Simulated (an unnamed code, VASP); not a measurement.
## IrRh2 in VASP and in the unnamed code

The input INCAR:

```
SYSTEM = IrRh2
ALGO = Fast ; EDIFF = 1E-6
EDIFFG = -0.01 ; ENCUT = 600
GGA = PE ; IBRION = 2
ISIF = 3 ; ISMEAR = 0
LASPH = .TRUE. ; LCHARG = .FALSE.
LREAL = .FALSE. ; LWAVE = .FALSE.
NELM = 100 ; NSW = 100
PREC = Accurate ; SIGMA = 0.1
```

The input KPOINTS:

```
k-points
0
G
  18 18 4
  0 0 0
```

POSCAR

```
IrRh2
1.0
    2.7318740000      0.0000000000      0.0000000000
   -1.3659370000      2.3658723000      0.0000000000
    0.0000000000      0.0000000000     13.2235247000
Ir Rh
2 4
Direct
    0.3333333000      0.6666667000      0.2500000000
    0.6666667000      0.3333333000      0.7500000000
    0.3333333000      0.6666667000      0.9159650000
    0.3333333000      0.6666667000      0.5840350000
    0.6666667000      0.3333333000      0.0840350000
    0.6666667000      0.3333333000      0.4159650000
```

Input for the unnamed code:

```yaml
crystal:
  lattice:
    - [2.731874, 0.0, 0.0]
    - [-1.365937, 2.3658723, 0.0]
    - [0.0, 0.0, 13.2235247]
  atoms:
    - { symbol: Ir, position: [0.3333333, 0.6666667, 0.25] }
    - { symbol: Ir, position: [0.6666667, 0.3333333, 0.75] }
    - { symbol: Rh, position: [0.3333333, 0.6666667, 0.915965] }
    - { symbol: Rh, position: [0.3333333, 0.6666667, 0.584035] }
    - { symbol: Rh, position: [0.6666667, 0.3333333, 0.084035] }
    - { symbol: Rh, position: [0.6666667, 0.3333333, 0.415965] }
basis:
  ecutwfc: 420
kpoints:
  mp_grid: { grid: [18, 18, 4] }
hamiltonian:
  xc: pbe
scf:
  occupations: { method: gaussian, width: 0.1 }
output:
  forces: true
  stress: true
  eigenvalues: true
  write_density: true
  write_potential: true
  elf: true
  volumetric_format: npy
relax:
  adjacent_minimum: "off"
  f_tol: 0.01
  max_steps: 80
  cell: { stress_tol: 0.05 }
```

Alike in both runs: task relaxation of cell and atoms; functional PBE; k mesh 18 × 18 × 4; occupations gaussian, width 0.1 eV; no spin polarisation.

```csv
,VASP,unnamed code
version,VASP 6.6.1,unnamed code
potentials or method,"VASP PAW PBE potentials, release 64 (Ir, Rh_pv)","scalar-relativistic, plane waves, PAW"
plane-wave cutoff (eV),600,420
valence electrons in the cell,78,102
```

```tsv
	VASP	unnamed code	unnamed code less VASP
gap on the k mesh at the Fermi level, each at its own relaxed structure (eV)	none	none	-
relaxed volume (Å³/atom)	14.25	14.24	-0.005
relaxed length of the cell vector where the two differ most in proportion (Å)	13.225	13.224	-0.0016
```

A gap of «none» marks a metal or a gap that the smearing closes. VASP's potentials hold 78 valence electrons a cell and the unnamed code's 102, so a difference there can come from the potentials and not from the codes.

Spin-orbit coupling is off throughout.

Run times:

|  | VASP | unnamed code |
| --- | --- | --- |
| wall time | not given | 15 s |
| run on | 1 core | 4 threads |
| processor | virtual AMD Turin | Arm Neoverse V2 |
| launch command | `mpirun -np 1 vasp_std > vasp.out` | `dft run input.yaml --threads 4 --pin off --max-ram 8192MiB --backend cpu --events-out ev --progress --plain --runs-dir out` |

Each run was timed once on a host shared with other jobs, which can slow it. The unnamed code's time covers its whole relaxation, of 2 steps. The unnamed code was a development build. These times show the scale of the cost.
